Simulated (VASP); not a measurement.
# LaNbO: single point with PBE

LaNbO:

```xyz
3
Lattice="3.1475 -3.1531 0.0000 3.1475 3.1531 0.0000 0.0000 0.0000 3.9339" Properties=species:S:1:pos:R:3 pbc="T T T"
La    3.1475    0.0000    1.9670
Nb    0.0000    0.0000    1.9670
O     0.0000    0.0000    0.0000
```

The cell was generated, and may not be a known phase.

```yaml
Program: VASP 6.6.1
Task: single point
Functional: PBE
Potentials_or_basis: VASP PAW PBE potentials, release 64 (La, Nb_sv, O)
Cutoff: 600 eV
k_mesh: 5 × 5 × 5
Occupations: gaussian, width 0.2 eV
Spin: no spin polarisation
```

| Quantity | Value |
| --- | --- |
| Pressure | -0.1 GPa |
| Band gap on the k mesh | zero (bands 15 and 16 overlap by 1.18 eV) |

Stress tensor (GPa, compression positive):
```
 0.07  0.00  0.00
 0.00 -0.07  0.00
 0.00  0.00 -0.30
```

Levels at points of the mesh, in eV from the Fermi level:
```tsv
k point	band 11	band 12	band 13	band 14	band 15	band 16	band 17	band 18	band 19	band 20
(0.00, 0.00, 0.00)	-4.38	-3.95	-3.25	-2.52	-1.60	-0.70	0.13	0.14	1.72	1.72
```

Run time: 56 s on 1 thread of Intel Xeon 8481C, with other jobs on the host, peak memory 0.25 GiB.

Caveat: spin-orbit coupling is left out, which moves the levels of the heavy elements.
